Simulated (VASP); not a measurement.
The system is BaO.

```
Ba O
1.0
     0.00000    2.77194    2.75808
     2.77194    0.00000    2.75808
     2.77194    2.77194    0.00000
Ba O
1 1
Cartesian
  0.0000 0.0000 0.0000
  2.7719 2.7719 2.7581
```

This cell differs from its parent crystal: uniaxial z strain -0.5%.

Base run:

| Item | Value |
| --- | --- |
| Program | VASP 6.6.1 |
| Functional | PBE |
| Potentials or basis | VASP PAW PBE potentials, release 64 (Ba_sv, O) |
| Cutoff | 600 eV |
| k mesh | 8 × 8 × 8 |
| Occupations | fermi-dirac, width 0.02 eV |
| Spin | no spin polarisation |

Its results: band gap on the k mesh 1.94 eV; pressure 3.2 GPa.

The run is repeated on the same cell with these changes: functional from PBE to r2SCAN; cutoff from 600 eV to 660 eV; occupations from fermi-dirac, width 0.02 eV to gaussian, width 0.01 eV. What comes out?

Band gap on the k mesh 2.27 eV; pressure 2.0 GPa.

Caveats: spin-orbit coupling is left out, which moves the levels of the heavy elements; the cell stands under pressure (at least some runs); the PAW data sets were made with another functional, which shifts forces and pressure a little (at least some runs).

A k mesh can miss the band edges.

Wall times with 2 atoms in the input: PBE single point, 30 s; r2SCAN single point, 2.5 min. They ran on one MPI rank of Intel Xeon Platinum 8375C (Ice Lake). Launch command: `mpirun -np 1 vasp_std > vasp.out`. Each time covers all that its run computed. The hosts were shared with other jobs, which can slow a run.
